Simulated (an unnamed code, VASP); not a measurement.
**One calculation of C, two programs**

The input INCAR:

```
ALGO = Normal
EDIFF = 1E-6
ENCUT = 520
GGA = CA
ISIF = 2
ISMEAR = 0
LASPH = T
LCHARG = T
LELF = T
LREAL = F
LVHAR = T
LWAVE = F
NBANDS = 26
NELM = 100
PREC = Accurate
SIGMA = 0.15
```

File KPOINTS:

```
k-points
0
Gamma
  22 22 4
```

Contents of POSCAR:

```
C
1.0
   -1.2227748566      2.1167364796      0.0000000000
   -1.2227748566     -2.1167364796      0.0000000000
   -0.7336649140      0.0000000000     13.4706447952
C
8
Direct
    0.8791982410      0.0458017590      0.1250000000
    0.7291982410     -0.1041982410      0.6250000000
    0.1541982410      0.3208017590      0.8750000000
    0.3041982410      0.4708017590      0.3750000000
   -0.1791982410      0.6541982410      0.8750000000
   -0.0291982410      0.8041982410      0.3750000000
    0.5458017590      0.3791982410      0.1250000000
    0.3958017590      0.2291982410      0.6250000000
```

Input for the unnamed code:

```yaml
crystal:
  lattice:
    - [-1.2227748566, 2.1167364796, 0.0]
    - [-1.2227748566, -2.1167364796, 0.0]
    - [-0.733664914, 0.0, 13.4706447952]
  atoms:
    - { symbol: C, position: [0.879198241, 0.045801759, 0.125] }
    - { symbol: C, position: [0.729198241, -0.104198241, 0.625] }
    - { symbol: C, position: [0.154198241, 0.320801759, 0.875] }
    - { symbol: C, position: [0.304198241, 0.470801759, 0.375] }
    - { symbol: C, position: [-0.179198241, 0.654198241, 0.875] }
    - { symbol: C, position: [-0.029198241, 0.804198241, 0.375] }
    - { symbol: C, position: [0.545801759, 0.379198241, 0.125] }
    - { symbol: C, position: [0.395801759, 0.229198241, 0.625] }
basis:
  ecutwfc: 420
kpoints:
  mp_grid: { grid: [22, 22, 4] }
hamiltonian:
  xc: lda
scf:
  occupations: { method: gaussian, width: 0.15 }
output:
  forces: true
  stress: true
  eigenvalues: true
```

Alike in both runs: task single point; functional LDA; k mesh 22 × 22 × 4; occupations gaussian, width 0.15 eV; no spin polarisation.

|  | VASP | unnamed code |
| --- | --- | --- |
| version | VASP 6.6.1 | unnamed code |
| potentials or method | VASP PAW LDA potentials, release 64 (C) | scalar-relativistic, plane waves, PAW |
| plane-wave cutoff (eV) | 520 | 420 |
| valence electrons in the cell | 32 | 32 |

|  | VASP | unnamed code | unnamed code less VASP |
| --- | --- | --- | --- |
| gap on the k mesh at the Fermi level (eV) | none | none | - |
| pressure (GPa) | 0.9 | 0.1 | -0.80 |
| traceless stress, the component that is largest in VASP (GPa) | -0.65 | 0.27 | +0.922 |
| rms of the force components (eV/Å) | 0.012 | 0.012 | -0.0001 |

LDA's correlation is that of Perdew and Zunger in VASP and of Perdew and Wang (1992) in the unnamed code. Atom by atom the forces differ by 0.000 eV/Å (rms over components). A gap of «none» marks a metal or a gap that the smearing closes.

Cost of the runs:

- unnamed code: 15 s of wall time on 2 threads of an Intel Xeon 6975P-C (Granite Rapids), started by `dft run input.yaml --threads 2 --pin off --max-ram 5120MiB --backend cpu --events-out ev --progress --plain --runs-dir out`.

Each run was timed once on a host shared with other jobs, which can slow it. A run may also have computed things that aren't shown. The unnamed code was a development build.
